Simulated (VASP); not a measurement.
Write the native input for VASP 6.6.1 that does the following.

- Task: single point
- Functional: r2SCAN
- Potentials or basis: VASP PAW PBE potentials, release 64 (Al, Ga_d, N_h)
- Cutoff: 1460 eV
- k mesh: 8 × 8 × 6
- Occupations: gaussian, width 0.05 eV
- Spin: no spin polarisation
- Dipole correction: no
- Further INCAR settings: ALGO = Normal; EDIFF = 1e-06; NBANDS = 21

The system is AlGaN2.

```
CELL_PARAMETERS angstrom
3.22940 0.00000 0.00000
0.00000 3.22940 0.00000
0.00000 0.00000 4.18464
ATOMIC_POSITIONS crystal
Al 0.50000 0.50000 0.50000
Ga 0.00000 0.00000 0.00000
N 0.50000 0.00000 0.73826
N 0.00000 0.50000 0.26174
```

This cell differs from its parent crystal: ratio of the length along z to the lengths across it x 0.92, volume and fractional coordinates fixed.

The input as run:

POSCAR

```
AlGaN2
1.0
    3.2293986565      0.0000000000      0.0000000000
    0.0000000000      3.2293986565      0.0000000000
    0.0000000000      0.0000000000      4.1846367088
Al Ga N
1 1 2
Direct
    0.5000000000      0.5000000000      0.5000000000
    0.0000000000      0.0000000000      0.0000000000
    0.5000000000      0.0000000000      0.7382648100
    0.0000000000      0.5000000000      0.2617351900
```

INCAR.step1

```
PREC     = Accurate       # precision mode
ENCUT    = 1460           # plane-wave cutoff, eV
ISMEAR   = 0              # smearing method
SIGMA    = 0.05           # smearing width, eV
LREAL    = F              # projectors in reciprocal space
LASPH    = T              # aspherical terms in the spheres
NELM     = 120            # most SCF steps
NBANDS   = 21             # bands
GGA      = PE             # functional
ALGO     = Normal         # electronic algorithm
EDIFF    = 1E-5           # SCF threshold, eV
LWAVE    = T              # write WAVECAR
LCHARG   = F              # write CHGCAR
GGA_COMPAT= F
```

INCAR.step2

```
PREC     = Accurate       # precision mode
ENCUT    = 1460           # plane-wave cutoff, eV
EDIFF    = 1E-6           # SCF threshold, eV
ISMEAR   = 0              # smearing method
SIGMA    = 0.05           # smearing width, eV
LREAL    = F              # projectors in reciprocal space
LASPH    = T              # aspherical terms in the spheres
NELM     = 120            # most SCF steps
ALGO     = Normal         # electronic algorithm
ISIF     = 2              # what is computed and relaxed
LWAVE    = F              # write WAVECAR
LCHARG   = T              # write CHGCAR
METAGGA  = R2SCAN         # meta-GGA
LMIXTAU  = T            
LELF     = T              # ELF
LVHAR    = T            
NBANDS   = 21             # bands
ISTART   = 1            
GGA_COMPAT= F
```

KPOINTS

```
regular mesh
0
Gamma
  8 8 6
```

Potentials or basis: VASP PAW PBE potentials, release 64 (Al, Ga_d, N_h).

Run with:

```bash
$ cat potpaw_PBE.64/Al/POTCAR potpaw_PBE.64/Ga_d/POTCAR potpaw_PBE.64/N_h/POTCAR > POTCAR
$ cp INCAR.step1 INCAR
$ mpirun -np 1 vasp_std > vasp.out
$ cp INCAR.step2 INCAR
$ mpirun -np 1 vasp_std > vasp.out
```

Results of the run:

```yaml
Pressure: -0.8 GPa
Largest_force: 0.142 eV/Å
Band_gap_on_the_k_mesh: 3.34 eV
```

Caveat: the stress differs along the axes, from -4 to 5 GPa; the PAW data sets were made with another functional, which shifts forces and pressure a little.

Run time: 13 min on 1 thread of Intel(R) Xeon(R) Platinum 8259CL CPU @ 2.50GHz (Skylake/Cascade Lake), on a shared host, peak memory 0.5 GiB.
